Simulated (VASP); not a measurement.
# TaS2 (v_ha.a) in VASP: single point with PBEsol+D3(BJ)

Aim: the single point of TaS2 (v_ha.a) with PBEsol+D3(BJ).

Program: VASP 6.6.1. These are calculated values, not measurements. Logs are shortened: lines on timing, memory, paths and dates and some standing lists are left out, and cuts for length are marked.

**1. The cell of the first run**

The cell holds a slab with vacuum, 3 atoms: a = 3.274 Å, b = 3.274 Å, c = 24.520 Å, α = 90.00°, β = 90.00°, γ = 120.00°.

**2. Single point, PBEsol+D3(BJ)**

INCAR reads:

```
SYSTEM = TaS2
PREC = Accurate
ENCUT = 400
EDIFF = 1E-6
ISMEAR = 0
SIGMA = 0.04
LREAL = .False.
LASPH = .True.
NELM = 120
ALGO = Normal
ISIF = 2
LWAVE = .False.
LCHARG = .False.
LDIPOL = .True.
IDIPOL = 3
DIPOL = 0.5 0.5 0.384
GGA = PS
IVDW = 12
NBANDS = 18
GGA_COMPAT = .False.
NELMDL = -8
```

KPOINTS reads:

```
Automatic mesh
0
Gamma
  12 12 1
  0 0 0
```

POSCAR reads:

```
TaS2
1.0
    3.2740703218      0.0000000000      0.0000000000
   -1.6370351609      2.8354280724      0.0000000000
    0.0000000000      0.0000000000     24.5200000000
S Ta
2 1
Direct
    0.6666666667      0.3333333333      0.3199602494
    0.6666666667      0.3333333333      0.4472936348
    0.3333333333      0.6666666667      0.3839797528
```

Potentials or basis: VASP PAW PBE potentials, release 64 (S, Ta_pv).

Started as:

```
$ cat potpaw_PBE.64/S/POTCAR potpaw_PBE.64/Ta_pv/POTCAR > POTCAR
$ mpirun -np 1 vasp_std > vasp.out
```

OUTCAR:

```text
SYSTEM = TaS2
   PREC = Accurate
   ENCUT = 400
   EDIFF = 1E-6
   ISMEAR = 0
   LREAL = .False.
   LASPH = .True.
   NELM = 120
   ISIF = 2
   GGA = PS
   IVDW = 12
   NELMDL = -8
 IVDW          = 12

 ion  position               nearest neighbor table
   1  0.667  0.333  0.320-   3 2.46   3 2.46   3 2.46
   2  0.667  0.333  0.447-   3 2.45   3 2.45   3 2.45
   3  0.333  0.667  0.384-   2 2.45   2 2.45   2 2.45   1 2.46   1 2.46   1 2.46

  LATTYP: Found a hexagonal cell.
 ALAT       =     3.2740703218
 C/A-ratio  =     7.4891488545

  Lattice vectors:

 A1 = (   3.2740703218,   0.0000000000,   0.0000000000)
 A2 = (  -1.6370351609,   2.8354280724,   0.0000000000)
 A3 = (   0.0000000000,   0.0000000000,  24.5200000000)

Analysis of symmetry for initial positions (statically):
=====================================================================
 Subroutine PRICEL returns:
 Original cell was already a primitive cell.

 Routine SETGRP: Setting up the symmetry group for a
 hexagonal supercell.

 Subroutine GETGRP returns: Found  6 space group operations
 (whereof  6 operations were pure point group operations)
 out of a pool of 24 trial point group operations.

The static configuration has the point symmetry C_3v.

Analysis of symmetry for dynamics (positions and initial velocities):
=====================================================================
 Subroutine PRICEL returns:
 Original cell was already a primitive cell.

 Routine SETGRP: Setting up the symmetry group for a
 hexagonal supercell.

 Subroutine GETGRP returns: Found  6 space group operations
 (whereof  6 operations were pure point group operations)
 out of a pool of 24 trial point group operations.

The dynamic configuration has the point symmetry C_3v.

 Subroutine INISYM returns: Found  6 space group operations
 (whereof  6 operations are pure point group operations),
 and found     1 'primitive' translations

----------------------------------------------------------------------------------------

                                     Primitive cell

  volume of cell :     227.6287

  direct lattice vectors                    reciprocal lattice vectors
     3.274070322  0.000000000  0.000000000     0.305430214  0.176340216  0.000000000
    -1.637035161  2.835428072  0.000000000     0.000000000  0.352680433  0.000000000
     0.000000000  0.000000000 24.520000000     0.000000000  0.000000000  0.040783034

  length of vectors
     3.274070322  3.274070322 24.520000000     0.352680433  0.352680433  0.040783034

  position of ions in fractional coordinates (direct lattice)
     0.666666667  0.333333333  0.319960249
     0.666666667  0.333333333  0.447293635
     0.333333333  0.666666667  0.383979753

  ion indices of the primitive-cell ions
   primitive index   ion index
                 1           1
                 2           2
                 3           3

----------------------------------------------------------------------------------------

 KPOINTS: Automatic mesh

Automatic generation of k-mesh.
 Grid dimensions read from file:
 generate k-points for:   12   12    1

 Generating k-lattice:

  Cartesian coordinates                     Fractional coordinates (reciprocal lattice)
     0.025452518  0.014695018  0.000000000     0.083333333  0.000000000  0.000000000
     0.000000000  0.029390036  0.000000000     0.000000000  0.083333333  0.000000000
     0.000000000  0.000000000  0.040783034     0.000000000  0.000000000  1.000000000

  Length of vectors
     0.029390036  0.029390036  0.040783034

  Shift w.r.t. Gamma in fractional coordinates (k-lattice)
     0.000000000  0.000000000  0.000000000

 Subroutine IBZKPT returns following result:
 ===========================================

 Found     19 irreducible k-points:

 Following reciprocal coordinates:
            Coordinates               Weight
  0.000000  0.000000  0.000000      1.000000
  0.083333 -0.000000  0.000000      6.000000
  0.166667  0.000000  0.000000      6.000000
  0.250000 -0.000000  0.000000      6.000000
  0.333333  0.000000  0.000000      6.000000
  0.416667  0.000000  0.000000      6.000000
[... 11 lines left out ...]
  0.333333  0.250000  0.000000     12.000000
  0.333333  0.333333  0.000000      2.000000
   k-points           NKPTS =     19   k-points in BZ     NKDIM =     19   number of bands    NBANDS=     18
   number of dos      NEDOS =    301   number of ions     NIONS =      3
   total plane-waves  NPLWV =  92160
   dimension x,y,z NGX =    24 NGY =   24 NGZ =  160
   dimension x,y,z NGXF=    48 NGYF=   48 NGZF=  320
   ions per type =               2   1
   NGX,Y,Z   is equivalent  to a cutoff of  12.19, 12.19, 10.85 a.u.
   NGXF,Y,Z  is equivalent  to a cutoff of  24.37, 24.37, 21.70 a.u.
 SYSTEM =  TaS2
   PREC   = accura    normal or accurate (medium, high low for compatibility)
   ISTART =      0    job   : 0-new  1-cont  2-samecut
   ICHARG =      2    charge: 1-file 2-atom 10-const
   ISPIN  =      1    spin polarized calculation?
   LNONCOLLINEAR =      F non collinear calculations
   LSORBIT =      F    spin-orbit coupling
   LASPH  =      T    aspherical Exc in radial PAW
   ENCUT  =  400.0 eV  29.40 Ry    5.42 a.u.   5.34  5.34 39.99*2*pi/ulx,y,z
   NELM   =    120;   NELMIN=  2; NELMDL= -8     # of ELM steps
   EDIFF  = 0.1E-05   stopping-criterion for ELM
   LREAL  =      F    real-space projection
   EDIFFG = 0.1E-04   stopping-criterion for IOM
   NSW    =      0    number of steps for IOM
   IBRION =     -1    ionic relax: 0-MD 1-quasi-New 2-CG
   NFREE  =      0    steps in history (QN), initial steepest desc. (CG)
   ISIF   =      2    stress and relaxation
   ISYM   =      2    0-nonsym 1-usesym 2-fastsym
   POTIM  = 0.5000    time-step for ionic-motion
   TEBEG  =    0.0;   TEEND  =   0.0 temperature during run
   PSTRESS=    0.0 pullay stress
   NELECT =      23.0000    total number of electrons
   NUPDOWN=      -1.0000    fix difference up-down
   EMIN   =  10.00;   EMAX   =-10.00  energy-range for DOS
   EFERMI =   0.00;   METHOD = LEGACY
   ISMEAR =     0;   SIGMA  =   0.04  broadening in eV -4-tet -1-fermi 0-gaus
   EFERMI_NEDOS =   21; number of points for ismear=-14 and -15
   IALGO  =     38    algorithm
   IMIX   =      4    mixing-type and parameters
     AMIX     =   0.40;   BMIX     =  1.00
     AMIX_MAG =   1.60;   BMIX_MAG =  1.00
  volume/ion in A,a.u.               =      75.88       512.04
  Fermi-wavevector in a.u.,A,eV,Ry     =   0.762503  1.440922  7.910581  0.581411
  Thomas-Fermi vector in A             =   1.861979
   LORBIT       =      0    0 simple, 1 ext, 2 COOP (PROOUT), +10 PAW based schemes
   GGA     = PS    functional components
   LHFCALC =     F    Hartree Fock is set to
   AEXX    =    0.0000 exact exchange contribution
   IVDW    =    12    specifies the selected vdW correction
   LEPSILON=     F    determine dielectric tensor
   LRPA    =     F    only Hartree local field effects (RPA)
 non-spin polarized calculation
 Gauss-broadening in eV      SIGMA  =   0.04
  energy-cutoff  :      400.00
  volume of cell :      227.63
 maximum number of plane-waves:      4219
 NGX is ok and might be reduce to    24
   NGX = 11   NGY = 11   NGZ = 79

 dipolmoment           0.000000      0.000000      0.000130 electrons x Angstroem

 number of electron      22.9999999 magnetization

 dipolmoment           0.000000      0.000000     -0.002108 electrons x Angstroem

 Free energy of the ion-electron system (eV)
  ---------------------------------------------------
  ext. energy  EPLUGINS =         0.00000000
  ---------------------------------------------------
  free energy    TOTEN  =       -24.58932577 eV

  energy without entropy =      -24.58810654  energy(sigma->0) =      -24.58871616

 E-fermi :  -3.2793     XC(G=0):  -3.0595

 val. band max:       -3.2827276928   @ k =   0.2500  -0.0000   0.0000
 cond. band min:      -3.1963306532   @ k =   0.3333   0.1667   0.0000
 fundamental gap:      0.0863970396
 Fermi energy:        -3.2792883176

 k-point     1 :       0.0000    0.0000    0.0000
  band No.  band energies     occupation
      1     -37.6034      2.00000
      2     -37.4481      2.00000
      3     -37.4481      2.00000
      4     -17.4202      2.00000
      5     -15.7764      2.00000
      6      -9.0116      2.00000
[... 10 lines left out ...]
     17       1.6367      0.00000
     18       2.4340      0.00000

 k-point     2 :       0.0833   -0.0000    0.0000
  band No.  band energies     occupation
      1     -37.5986      2.00000
      2     -37.4734      2.00000
      3     -37.4538      2.00000
      4     -17.3132      2.00000
      5     -15.7442      2.00000
      6      -8.8835      2.00000
[... 10 lines left out ...]
     17       2.0903      0.00000
     18       2.5706      0.00000

 k-point     3 :       0.1667    0.0000    0.0000
  band No.  band energies     occupation
      1     -37.5855      2.00000
      2     -37.5420      2.00000
      3     -37.4695      2.00000
      4     -17.0105      2.00000
      5     -15.6534      2.00000
      6      -8.5369      2.00000
[... 10 lines left out ...]
     17       2.7843      0.00000
     18       2.9527      0.00000

 k-point     4 :       0.2500   -0.0000    0.0000
  band No.  band energies     occupation
      1     -37.6342      2.00000
      2     -37.5675      2.00000
      3     -37.4908      2.00000
      4     -16.5664      2.00000
      5     -15.5208      2.00000
      6      -8.1827      2.00000
[... 270 lines left out ...]
      4     -15.5299      2.00000
      5     -15.1946      2.00000
      6      -8.4002      2.00000
[... 10 lines left out ...]
     17       4.0297      0.00000
     18       4.9918      0.00000

 k-point    18 :       0.3333    0.2500    0.0000
  band No.  band energies     occupation
      1     -37.7513      2.00000
      2     -37.6391      2.00000
      3     -37.5247      2.00000
      4     -15.3129      2.00000
      5     -15.1190      2.00000
      6      -8.3581      2.00000
[... 10 lines left out ...]
     17       3.5841      0.00000
     18       4.8233      0.00000

 k-point    19 :       0.3333    0.3333    0.0000
  band No.  band energies     occupation
      1     -37.7243      2.00000
      2     -37.6815      2.00000
      3     -37.5223      2.00000
      4     -15.2350      2.00000
      5     -15.0859      2.00000
      6      -8.3859      2.00000
[... 10 lines left out ...]
     17       3.9036      0.00000
     18       4.1795      0.00000

------------------------ aborting loop because EDIFF is reached ----------------------------------------

 vacuum level on the upper side and lower side of the slab       (xc-potential included)        -0.029         0.011

 Edisp (eV)   -0.71713

 E8    (eV) :    -0.4882

  FORCE on cell =-STRESS in cart. coord.  units (eV):
  Direction    XX          YY          ZZ          XY          YZ          ZX
  --------------------------------------------------------------------------------------
  -------------------------------------------------------------------------------------
  Total       0.05273     0.05273     0.12228     0.00000     0.00000    -0.00000
  in kB       0.37113     0.37113     0.86069     0.00000     0.00000    -0.00000
  external pressure =        0.53 kB  Pullay stress =        0.00 kB

 VOLUME and BASIS-vectors are now :
 -----------------------------------------------------------------------------
  energy-cutoff  :      400.00
  volume of cell :      227.63
      direct lattice vectors                 reciprocal lattice vectors
     3.274070322  0.000000000  0.000000000     0.305430214  0.176340216  0.000000000
    -1.637035161  2.835428072  0.000000000     0.000000000  0.352680433  0.000000000
     0.000000000  0.000000000 24.520000000     0.000000000  0.000000000  0.040783034

 POSITION                                       TOTAL-FORCE (eV/Angst)
 -----------------------------------------------------------------------------------
      1.63704      0.94514      7.84543         0.000000      0.000000      0.057953
      1.63704      0.94514     10.96764        -0.000000     -0.000000      0.154512
     -0.00000      1.89029      9.41518         0.000000     -0.000000     -0.212465
 -----------------------------------------------------------------------------------
    total drift:                               -0.000000      0.000000     -0.000163

  FREE ENERGIE OF THE ION-ELECTRON SYSTEM (eV)
  ---------------------------------------------------
  free  energy   TOTEN  =       -25.3064565967 eV

  energy  without entropy=      -25.3052373673  energy(sigma->0) =      -25.30584698

 vacuum level on the upper side and lower side of the slab         2.635         2.676
```

Run time: 2.4 min. Hardware: 1 thread of AMD EPYC 7R13, shared host; peak memory 0.26 GiB.

Results:

| Quantity | Value |
| --- | --- |
| Free energy | -25.3065 eV |
| Largest force | 0.212 eV/Å |
| Dispersion energy per atom | -0.239 eV |

Forces on the atoms (eV/Å):
```
S    0.000  0.000  0.058
S    0.000  0.000  0.155
Ta   0.000  0.000 -0.212
```

Levels at points of the mesh, in eV from the Fermi level:
```csv
k point,band 8,band 9,band 10,band 11,band 12,band 13,band 14,band 15
"(0.00, 0.00, 0.00)",-2.35,-1.59,-1.15,-1.15,0.98,3.46,3.46,3.56
"(0.50, 0.00, 0.00)",-3.85,-2.87,-1.58,-1.08,-0.27,3.92,4.29,4.59
```

Caveat: the PAW data sets were made with another functional, which shifts forces and pressure a little; spin-orbit coupling is left out, which moves the levels of the heavy elements.
